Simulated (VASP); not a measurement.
# LiY3 (Pm-3m) in VASP: a series of runs

The runs below take LiY3 through relaxation of volume and atoms at fixed shape, single point, with PBE.

All numbers are computed with VASP 6.6.1; they aren't measurements. Logs are shortened: lines on timing, memory, paths and dates and some standing lists are left out, and cuts for length are marked.

### Step 1. The cell of the first run

The structure is cubic, space group Pm-3m (No. 221). Conventional cell: a = 4.920 Å, b = 4.920 Å, c = 4.920 Å, α = 90.00°, β = 90.00°, γ = 90.00°. Within 4.6 Å of Li (site symmetry m-3m) lie 12 Y at 3.48 Å. Y (site symmetry 4/mmm) has 4 Li at 3.48 Å and 8 Y at 3.48 Å within 4.6 Å.

### Step 2. Relaxation of volume and atoms at fixed shape, PBE

INCAR reads:

```
PREC     = Accurate       # precision mode
ENCUT    = 600            # plane-wave cutoff, eV
EDIFF    = 1E-7           # SCF threshold, eV
ISMEAR   = 1              # smearing method
SIGMA    = 0.1            # smearing width, eV
LREAL    = False          # projectors in reciprocal space
LASPH    = True           # aspherical terms in the spheres
NELM     = 100            # most SCF steps
ALGO     = Normal         # electronic algorithm
ISIF     = 8              # what is computed and relaxed
LWAVE    = False          # write WAVECAR
LCHARG   = False          # write CHGCAR
GGA      = PE             # functional
IBRION   = 2              # ionic algorithm
NSW      = 80             # ionic steps
EDIFFG   = -0.03          # ionic threshold
```

KPOINTS reads:

```
Automatic mesh
0
Gamma
  5 5 5
```

POSCAR reads:

```
LiY3
1.0
    4.9197070000      0.0000000000      0.0000000000
    0.0000000000      4.9197070000      0.0000000000
    0.0000000000      0.0000000000      4.9197070000
Li Y
1 3
Direct
    0.0000000000      0.0000000000      0.0000000000
    0.5000000000      0.5000000000      0.0000000000
    0.5000000000      0.0000000000      0.5000000000
    0.0000000000      0.5000000000      0.5000000000
```

Potentials or basis: VASP PAW PBE potentials, release 64 (Li_sv, Y_sv).

Launch:

```sh
$ cat potpaw_PBE.64/Li_sv/POTCAR potpaw_PBE.64/Y_sv/POTCAR > POTCAR
$ mpirun -np 1 vasp_std > vasp.out
```

OUTCAR:

```text
PREC = Accurate
   ENCUT = 600
   EDIFF = 1E-7
   ISMEAR = 1
   LREAL = False
   LASPH = True
   NELM = 100
   ISIF = 8
   GGA = PE
   IBRION = 2
   NSW = 80
   EDIFFG = -0.03

 ion  position               nearest neighbor table
   1  0.000  0.000  0.000-   2 3.48   3 3.48   4 3.48   3 3.48   4 3.48   2 3.48   4 3.48   4 3.48
                             2 3.48   3 3.48   3 3.48   2 3.48
   2  0.500  0.500  0.000-   1 3.48   3 3.48   4 3.48   3 3.48   4 3.48   1 3.48   3 3.48   3 3.48
                             1 3.48   4 3.48   4 3.48   1 3.48
   3  0.500  0.000  0.500-   1 3.48   2 3.48   4 3.48   1 3.48   2 3.48   2 3.48   4 3.48   2 3.48
                             1 3.48   4 3.48   1 3.48   4 3.48
   4  0.000  0.500  0.500-   1 3.48   2 3.48   3 3.48   1 3.48   2 3.48   1 3.48   3 3.48   1 3.48
                             2 3.48   3 3.48   2 3.48   3 3.48

  LATTYP: Found a simple cubic cell.
 ALAT       =     4.9197070000

  Lattice vectors:

 A1 = (   4.9197070000,   0.0000000000,   0.0000000000)
 A2 = (   0.0000000000,   4.9197070000,   0.0000000000)
 A3 = (   0.0000000000,   0.0000000000,   4.9197070000)

Analysis of symmetry for initial positions (statically):
=====================================================================
 Subroutine PRICEL returns:
 Original cell was already a primitive cell.

 Routine SETGRP: Setting up the symmetry group for a
 simple cubic supercell.

 Subroutine GETGRP returns: Found 48 space group operations
 (whereof 48 operations were pure point group operations)
 out of a pool of 48 trial point group operations.

The static configuration has the point symmetry O_h .

Analysis of symmetry for dynamics (positions and initial velocities):
=====================================================================
 Subroutine PRICEL returns:
 Original cell was already a primitive cell.

 Routine SETGRP: Setting up the symmetry group for a
 simple cubic supercell.

 Subroutine GETGRP returns: Found 48 space group operations
 (whereof 48 operations were pure point group operations)
 out of a pool of 48 trial point group operations.

The dynamic configuration has the point symmetry O_h .

 Subroutine INISYM returns: Found 48 space group operations
 (whereof 48 operations are pure point group operations),
 and found     1 'primitive' translations

----------------------------------------------------------------------------------------

                                     Primitive cell

  volume of cell :     119.0742

  direct lattice vectors                    reciprocal lattice vectors
     4.919707000  0.000000000  0.000000000     0.203264137  0.000000000  0.000000000
     0.000000000  4.919707000  0.000000000     0.000000000  0.203264137  0.000000000
     0.000000000  0.000000000  4.919707000     0.000000000  0.000000000  0.203264137

  length of vectors
     4.919707000  4.919707000  4.919707000     0.203264137  0.203264137  0.203264137

  position of ions in fractional coordinates (direct lattice)
     0.000000000  0.000000000  0.000000000
     0.500000000  0.500000000  0.000000000
     0.500000000  0.000000000  0.500000000
     0.000000000  0.500000000  0.500000000

  ion indices of the primitive-cell ions
   primitive index   ion index
                 1           1
                 2           2
                 3           3
                 4           4

----------------------------------------------------------------------------------------

 KPOINTS: Automatic mesh

Automatic generation of k-mesh.
 Grid dimensions read from file:
 generate k-points for:    5    5    5

 Generating k-lattice:

  Cartesian coordinates                     Fractional coordinates (reciprocal lattice)
     0.040652827  0.000000000  0.000000000     0.200000000  0.000000000  0.000000000
     0.000000000  0.040652827  0.000000000     0.000000000  0.200000000  0.000000000
     0.000000000  0.000000000  0.040652827     0.000000000  0.000000000  0.200000000

  Length of vectors
     0.040652827  0.040652827  0.040652827

  Shift w.r.t. Gamma in fractional coordinates (k-lattice)
     0.000000000  0.000000000  0.000000000

 Subroutine IBZKPT returns following result:
 ===========================================

 Found     10 irreducible k-points:

 Following reciprocal coordinates:
            Coordinates               Weight
  0.000000  0.000000  0.000000      1.000000
  0.200000  0.000000  0.000000      6.000000
  0.400000  0.000000  0.000000      6.000000
  0.200000  0.200000  0.000000     12.000000
  0.400000  0.200000  0.000000     24.000000
  0.400000  0.400000  0.000000     12.000000
  0.200000  0.200000  0.200000      8.000000
  0.400000  0.200000  0.200000     24.000000
  0.400000  0.400000  0.200000     24.000000
  0.400000  0.400000  0.400000      8.000000
   k-points           NKPTS =     10   k-points in BZ     NKDIM =     10   number of bands    NBANDS=     22
   number of dos      NEDOS =    301   number of ions     NIONS =      4
   total plane-waves  NPLWV =  64000
   dimension x,y,z NGX =    40 NGY =   40 NGZ =   40
   dimension x,y,z NGXF=    80 NGYF=   80 NGZF=   80
   ions per type =               1   3
   NGX,Y,Z   is equivalent  to a cutoff of  13.52, 13.52, 13.52 a.u.
   NGXF,Y,Z  is equivalent  to a cutoff of  27.03, 27.03, 27.03 a.u.
 SYSTEM =  unknown system
   PREC   = accura    normal or accurate (medium, high low for compatibility)
   ISTART =      0    job   : 0-new  1-cont  2-samecut
   ICHARG =      2    charge: 1-file 2-atom 10-const
   ISPIN  =      1    spin polarized calculation?
   LNONCOLLINEAR =      F non collinear calculations
   LSORBIT =      F    spin-orbit coupling
   LASPH  =      T    aspherical Exc in radial PAW
   ENCUT  =  600.0 eV  44.10 Ry    6.64 a.u.   9.83  9.83  9.83*2*pi/ulx,y,z
   NELM   =    100;   NELMIN=  2; NELMDL= -5     # of ELM steps
   EDIFF  = 0.1E-06   stopping-criterion for ELM
   LREAL  =      F    real-space projection
   EDIFFG = -.3E-01   stopping-criterion for IOM
   NSW    =     80    number of steps for IOM
   IBRION =      2    ionic relax: 0-MD 1-quasi-New 2-CG
   NFREE  =      1    steps in history (QN), initial steepest desc. (CG)
   ISIF   =      8    stress and relaxation
   ISYM   =      2    0-nonsym 1-usesym 2-fastsym
   POTIM  = 0.5000    time-step for ionic-motion
   TEBEG  =    0.0;   TEEND  =   0.0 temperature during run
   PSTRESS=    0.0 pullay stress
   NELECT =      36.0000    total number of electrons
   NUPDOWN=      -1.0000    fix difference up-down
   EMIN   =  10.00;   EMAX   =-10.00  energy-range for DOS
   EFERMI =   0.00;   METHOD = LEGACY
   ISMEAR =     1;   SIGMA  =   0.10  broadening in eV -4-tet -1-fermi 0-gaus
   EFERMI_NEDOS =   21; number of points for ismear=-14 and -15
   IALGO  =     38    algorithm
   IMIX   =      4    mixing-type and parameters
     AMIX     =   0.40;   BMIX     =  1.00
     AMIX_MAG =   1.60;   BMIX_MAG =  1.00
  volume/ion in A,a.u.               =      29.77       200.89
  Fermi-wavevector in a.u.,A,eV,Ry     =   1.098761  2.076357 16.425973  1.207275
  Thomas-Fermi vector in A             =   2.235144
   LORBIT       =      0    0 simple, 1 ext, 2 COOP (PROOUT), +10 PAW based schemes
   GGA     = PE    functional components
   LHFCALC =     F    Hartree Fock is set to
   AEXX    =    0.0000 exact exchange contribution
   IVDW    =     0    specifies the selected vdW correction
   LEPSILON=     F    determine dielectric tensor
   LRPA    =     F    only Hartree local field effects (RPA)
 conjugate gradient relaxation of ions
 non-spin polarized calculation
 Methfessel and Paxton  Order N= 1 SIGMA  =   0.10
  energy-cutoff  :      600.00
  volume of cell :      119.07
 maximum number of plane-waves:      4000
 NGX is ok and might be reduce to    40

 number of electron      36.0000000 magnetization

 Free energy of the ion-electron system (eV)
  ---------------------------------------------------
  ext. energy  EPLUGINS =         0.00000000
  ---------------------------------------------------
  free energy    TOTEN  =       -20.42564486 eV

  energy without entropy =      -20.42684500  energy(sigma->0) =      -20.42604491

 E-fermi :   2.5765     XC(G=0):  -9.0125

 val. band max:        2.5589325443   @ k =   0.4000   0.0000   0.0000
 cond. band min:       2.6015168450   @ k =   0.4000   0.4000   0.2000
 fundamental gap:      0.0425843007
 Fermi energy:         2.5765325063

 k-point     1 :       0.0000    0.0000    0.0000
  band No.  band energies     occupation
      1     -42.9593      2.00000
      2     -40.2592      2.00000
      3     -40.1665      2.00000
      4     -40.1665      2.00000
      5     -20.4561      2.00000
      6     -20.4561      2.00000
[... 14 lines left out ...]
     21       4.5117     -0.00000
     22       4.5117     -0.00000

 k-point     2 :       0.2000    0.0000    0.0000
  band No.  band energies     occupation
      1     -42.9593      2.00000
      2     -40.2514      2.00000
      3     -40.1743      2.00000
      4     -40.1665      2.00000
      5     -20.4304      2.00000
      6     -20.4304      2.00000
[... 14 lines left out ...]
     21       4.1101     -0.00000
     22       4.1101     -0.00000

 k-point     3 :       0.4000    0.0000    0.0000
  band No.  band energies     occupation
      1     -42.9593      2.00000
      2     -40.2334      2.00000
      3     -40.1923      2.00000
      4     -40.1663      2.00000
      5     -20.3770      2.00000
      6     -20.3770      2.00000
[... 14 lines left out ...]
     21       3.7431     -0.00000
     22       3.7431     -0.00000

 k-point     4 :       0.2000    0.2000    0.0000
  band No.  band energies     occupation
      1     -42.9593      2.00000
      2     -40.2443      2.00000
      3     -40.1771      2.00000
      4     -40.1707      2.00000
      5     -20.4469      2.00000
      6     -20.4037      2.00000
[... 14 lines left out ...]
     21       3.6897     -0.00000
     22       3.9884     -0.00000

 k-point     5 :       0.4000    0.2000    0.0000
  band No.  band energies     occupation
      1     -42.9593      2.00000
      2     -40.2273      2.00000
      3     -40.1924      2.00000
      4     -40.1721      2.00000
      5     -20.4096      2.00000
      6     -20.3465      2.00000
[... 14 lines left out ...]
     21       3.4818     -0.00000
     22       3.5681     -0.00000

 k-point     6 :       0.4000    0.4000    0.0000
  band No.  band energies     occupation
      1     -42.9593      2.00000
      2     -40.2123      2.00000
      3     -40.1942      2.00000
      4     -40.1851      2.00000
      5     -20.4262      2.00000
      6     -20.3799      2.00000
[... 14 lines left out ...]
     21       3.2153     -0.00000
     22       3.6698     -0.00000

 k-point     7 :       0.2000    0.2000    0.2000
  band No.  band energies     occupation
      1     -42.9593      2.00000
      2     -40.2378      2.00000
      3     -40.1771      2.00000
      4     -40.1771      2.00000
      5     -20.4812      2.00000
      6     -20.3358      2.00000
[... 14 lines left out ...]
     21       3.4225     -0.00000
     22       3.8752     -0.00000

 k-point     8 :       0.4000    0.2000    0.2000
  band No.  band energies     occupation
      1     -42.9593      2.00000
      2     -40.2223      2.00000
      3     -40.1925      2.00000
      4     -40.1769      2.00000
      5     -20.4725      2.00000
      6     -20.3219      2.00000
[... 14 lines left out ...]
     21       3.4690     -0.00000
     22       3.6248     -0.00000

 k-point     9 :       0.4000    0.4000    0.2000
  band No.  band energies     occupation
      1     -42.9593      2.00000
      2     -40.2096      2.00000
      3     -40.1941      2.00000
      4     -40.1875      2.00000
      5     -20.5122      2.00000
      6     -20.3872      2.00000
[... 14 lines left out ...]
     21       3.0912     -0.00000
     22       3.8746     -0.00000

 k-point    10 :       0.4000    0.4000    0.4000
  band No.  band energies     occupation
      1     -42.9593      2.00000
      2     -40.2029      2.00000
      3     -40.1940      2.00000
      4     -40.1940      2.00000
      5     -20.5951      2.00000
      6     -20.3896      2.00000
[... 14 lines left out ...]
     21       3.2209     -0.00000
     22       4.0743     -0.00000

------------------------ aborting loop because EDIFF is reached ----------------------------------------

  FORCE on cell =-STRESS in cart. coord.  units (eV):
  Direction    XX          YY          ZZ          XY          YZ          ZX
  --------------------------------------------------------------------------------------
  -------------------------------------------------------------------------------------
  Total       -0.0664336     -0.0664336     -0.0664336      0.0000000      0.0000000     -0.0000000
  in kB       -0.8938825     -0.8938825     -0.8938825      0.0000000      0.0000000     -0.0000000
  external PRESSURE =      -0.8938825 kB  Pullay stress =       0.0000000 kB

 VOLUME and BASIS-vectors are now :
 -----------------------------------------------------------------------------
  energy-cutoff  :      600.00
  volume of cell :      119.07
      direct lattice vectors                 reciprocal lattice vectors
     4.919707000  0.000000000  0.000000000     0.203264137  0.000000000  0.000000000
     0.000000000  4.919707000  0.000000000     0.000000000  0.203264137  0.000000000
     0.000000000  0.000000000  4.919707000     0.000000000  0.000000000  0.203264137

 POSITION                                       TOTAL-FORCE (eV/Angst)
 -----------------------------------------------------------------------------------
      0.00000      0.00000      0.00000         0.000000      0.000000      0.000000
      2.45985      2.45985      0.00000         0.000000      0.000000      0.000000
      2.45985      0.00000      2.45985         0.000000      0.000000      0.000000
      0.00000      2.45985      2.45985         0.000000      0.000000      0.000000
 -----------------------------------------------------------------------------------
    total drift:                               -0.000000     -0.000000     -0.000000

  FREE ENERGIE OF THE ION-ELECTRON SYSTEM (eV)
  ---------------------------------------------------
  free  energy   TOTEN  =       -20.4256448622 eV

  energy  without entropy=      -20.4268449963  energy(sigma->0) =      -20.42604491

 reached required accuracy - stopping structural energy minimisation
```

Wall time 87 s (1 thread of Intel Xeon 8481C, shared host); peak memory 0.25 GiB.

What came out:

```yaml
Free_energy: -20.4256 eV
Pressure_after_relaxing: -0.1 GPa
Band_gap_on_the_k_mesh: zero (bands 18 and 19 overlap by 0.64 eV)
```

Final structure:
```xyz
4
Lattice="4.9197 0.0000 0.0000 0.0000 4.9197 0.0000 0.0000 0.0000 4.9197" Properties=species:S:1:pos:R:3 pbc="T T T"
Li    0.0000    0.0000    0.0000
Y     2.4599    2.4599    0.0000
Y     2.4599    0.0000    2.4599
Y     0.0000    2.4599    2.4599
```

Levels at points of the mesh, in eV from the Fermi level:
```csv
k point,band 16,band 17,band 18,band 19,band 20,band 21
"(0.00, 0.00, 0.00)",-0.72,-0.72,-0.36,-0.36,-0.36,1.94
```

Caveat: the cutoff is under 1.25 times the usual one of these potentials, so pressure, stress and relaxed cells hold a basis-set (Pulay) error; the relaxation stopped at its first step, so nothing moved.

### Step 3. Single point, PBE

INCAR reads:

```
ALGO     = Normal         # electronic algorithm
EDIFF    = 1E-7           # SCF threshold, eV
ENCUT    = 520            # plane-wave cutoff, eV
GGA      = PE             # functional
ISIF     = 2              # what is computed and relaxed
ISMEAR   = 1              # smearing method
LASPH    = True           # aspherical terms in the spheres
LCHARG   = False          # write CHGCAR
LREAL    = False          # projectors in reciprocal space
LWAVE    = False          # write WAVECAR
NBANDS   = 26             # bands
NELM     = 60             # most SCF steps
PREC     = Accurate       # precision mode
SIGMA    = 0.1            # smearing width, eV
```

KPOINTS reads:

```
k-points
0
Gamma
  5 5 5
```

POSCAR is that of step 2.

Potentials or basis: VASP PAW PBE potentials, release 64 (Li_sv, Y_sv).

Launch:

```sh
$ cat potpaw_PBE.64/Li_sv/POTCAR potpaw_PBE.64/Y_sv/POTCAR > POTCAR
$ mpirun -np 1 vasp_std > vasp.out
```

Wall time 20 s (1 thread of Intel Xeon 8481C, shared host); peak memory 0.25 GiB.

Results (log left out):

```
Free energy            : -20.4257 eV
Band gap on the k mesh : zero (bands 18 and 19 overlap by 0.64 eV)
```

Levels at points of the mesh, in eV from the Fermi level:
| k point | band 14 | band 15 | band 16 | band 17 | band 18 | band 19 | band 20 | band 21 | band 22 | band 23 |
| --- | --- | --- | --- | --- | --- | --- | --- | --- | --- | --- |
| (0.00, 0.00, 0.00) | -4.52 | -1.96 | -0.72 | -0.72 | -0.36 | -0.36 | -0.36 | 1.94 | 1.94 | 1.94 |

Caveat: the cutoff is under 1.25 times the usual one of these potentials, so pressure, stress and relaxed cells hold a basis-set (Pulay) error.

The gap in the log of VASP goes by the Fermi energy; the results here count the filled bands.